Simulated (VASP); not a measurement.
Set up this calculation in VASP 6.6.1, as the native input.

| Item | Value |
| --- | --- |
| Task | single point |
| Functional | PBEsol |
| Potentials or basis | VASP PAW PBE potentials, release 64 (Cr_pv, S, Te) |
| Cutoff | 520 eV |
| k mesh | 12 × 12 × 1 |
| Occupations | fermi-dirac, width 0.02 eV |
| Spin | no spin polarisation |
| Dipole correction | yes |
| Further INCAR settings | ALGO = Normal; EDIFF = 1e-06; NBANDS = 19 |

The structure of CrTeS lies in POSCAR:

```
CrTeS
1.0
    3.2159643361      0.0000000000      0.0000000000
   -1.6079821680      2.7851068127      0.0000000000
    0.0000000000      0.0000000000     30.5502276784
Cr S Te
1 1 1
Direct
    0.3333333333      0.6666666667      0.2995378017
    0.6666666667      0.3333333333      0.3438533363
    0.6666666667      0.3333333333      0.2403993295
```

The input as run:

INCAR

```
SYSTEM = CrTeS
ALGO = Normal
DIPOL = 0.5 0.5 0.295
EDIFF = 1E-6
ENCUT = 520
GGA = PS
IDIPOL = 3
ISIF = 2
ISMEAR = -1
LASPH = .True.
LCHARG = .True.
LDIPOL = .True.
LELF = .True.
LREAL = .False.
LVACPOTAV = .True.
LVHAR = .True.
LWAVE = .False.
NBANDS = 19
NELM = 100
PREC = Accurate
SIGMA = 0.02
```

KPOINTS

```
k-points
0
Gamma
  12 12 1
  0 0 0
```

Potentials or basis: VASP PAW PBE potentials, release 64 (Cr_pv, S, Te).

Run with:

```console
$ cat potpaw_PBE.64/Cr_pv/POTCAR potpaw_PBE.64/S/POTCAR potpaw_PBE.64/Te/POTCAR > POTCAR
$ mpirun -np 1 vasp_std > vasp.out
```

Results of the run:

```
Largest force          : 0.014 eV/Å
Band gap on the k mesh : 0.36 eV (least direct gap 0.83 eV)
```

Caveat: the PAW data sets were made with another functional, which shifts forces and pressure a little; spin-orbit coupling is left out, which moves the levels of the heavy elements.

It took 86 s on 1 thread of Intel(R) Xeon(R) 6975P-C (Granite Rapids) (shared host), peak memory 0.43 GiB.
